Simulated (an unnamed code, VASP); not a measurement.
## W2Br3: VASP beside the unnamed code

INCAR

```
ALGO = Normal ; EDIFF = 1E-6
ENCUT = 520 ; GGA = PE
ISIF = 2 ; ISMEAR = 0
LASPH = T ; LCHARG = T
LELF = T ; LREAL = F
LVHAR = T ; LWAVE = F
NBANDS = 60 ; NELM = 100
PREC = Accurate ; SIGMA = 0.1
```

File KPOINTS:

```
k-points
0
Gamma
  4 4 2
```

The input POSCAR:

```
W2Br3
1.0
    5.8197599803      0.0000000000      0.0000000000
    1.2050237911      6.0213604064      0.0000000000
    0.7839424281      1.2591502934      8.3366886844
W Br
4 6
Direct
    0.9528866315      0.8918149498      0.4853660592
    0.9043148287      0.8879382840      0.8796196168
    0.1481126489      0.0378198699      0.0105182786
    0.0965443969      0.0996605160      0.6468205033
    0.8875825961      0.1886863994      0.2420797508
    0.6779231857      0.2728987789      0.7529291173
    0.5174094178      0.8992995317      0.5387776349
    0.5126706596      0.7538984089      0.0655310254
    0.1771732444      0.5019520848      0.4657849555
    0.1253823903      0.4660311768      0.9125730582
```

Input for the unnamed code:

```yaml
crystal:
  lattice:
    - [5.8197599803, 0.0, 0.0]
    - [1.2050237911, 6.0213604064, 0.0]
    - [0.7839424281, 1.2591502934, 8.3366886844]
  atoms:
    - { symbol: W, position: [0.9528866315, 0.8918149498, 0.4853660592] }
    - { symbol: W, position: [0.9043148287, 0.887938284, 0.8796196168] }
    - { symbol: W, position: [0.1481126489, 0.0378198699, 0.0105182786] }
    - { symbol: W, position: [0.0965443969, 0.099660516, 0.6468205033] }
    - { symbol: Br, position: [0.8875825961, 0.1886863994, 0.2420797508] }
    - { symbol: Br, position: [0.6779231857, 0.2728987789, 0.7529291173] }
    - { symbol: Br, position: [0.5174094178, 0.8992995317, 0.5387776349] }
    - { symbol: Br, position: [0.5126706596, 0.7538984089, 0.0655310254] }
    - { symbol: Br, position: [0.1771732444, 0.5019520848, 0.4657849555] }
    - { symbol: Br, position: [0.1253823903, 0.4660311768, 0.9125730582] }
basis:
  ecutwfc: 420
kpoints:
  mp_grid: { grid: [4, 4, 2] }
hamiltonian:
  xc: pbe
scf:
  occupations: { method: gaussian, width: 0.1 }
  lower_state_search: "off"
output:
  forces: true
  stress: true
  eigenvalues: true
```

Change from the starting cell: the structure that the rattled cell fell into.

Alike in both runs: task single point; functional PBE; k mesh 4 × 4 × 2; occupations gaussian, width 0.1 eV; no spin polarisation.

```csv
,VASP,unnamed code
version,VASP 6.6.1,unnamed code
potentials or method,"VASP PAW PBE potentials, release 64 (W_sv, Br)","scalar-relativistic, plane waves, PAW"
plane-wave cutoff (eV),520,420
valence electrons in the cell,98,98
```

|  | VASP | unnamed code | unnamed code less VASP |
| --- | --- | --- | --- |
| gap on the k mesh at the Fermi level (eV) | none | none | - |
| pressure (GPa) | 0.1 | -0.2 | -0.27 |
| traceless stress, the component that is largest in VASP (GPa) | -0.31 | -0.42 | -0.111 |
| rms of the force components (eV/Å) | 0.180 | 0.191 | +0.0106 |

Atom by atom the forces differ by 0.080 eV/Å (rms over components). A gap of «none» marks a metal or a gap that the smearing closes.

The k mesh is coarse, so the values compare programs but aren't converged. Neither program's run includes spin-orbit coupling.

Run times:

|  | VASP | unnamed code |
| --- | --- | --- |
| wall time | not given | 12 s |
| run on | 1 core | 1 thread |
| processor | virtual AMD Turin | Intel Xeon 6975P-C (Granite Rapids) |
| launch command | `mpirun -np 1 vasp_std > vasp.out` | `dft run input.yaml --threads 1 --pin off --max-ram 2560MiB --backend cpu --events-out ev --progress --plain --runs-dir out` |

Each time is that of a single run on a shared host, so it is rough. A run may also have computed things that aren't shown. The unnamed code was a development build.
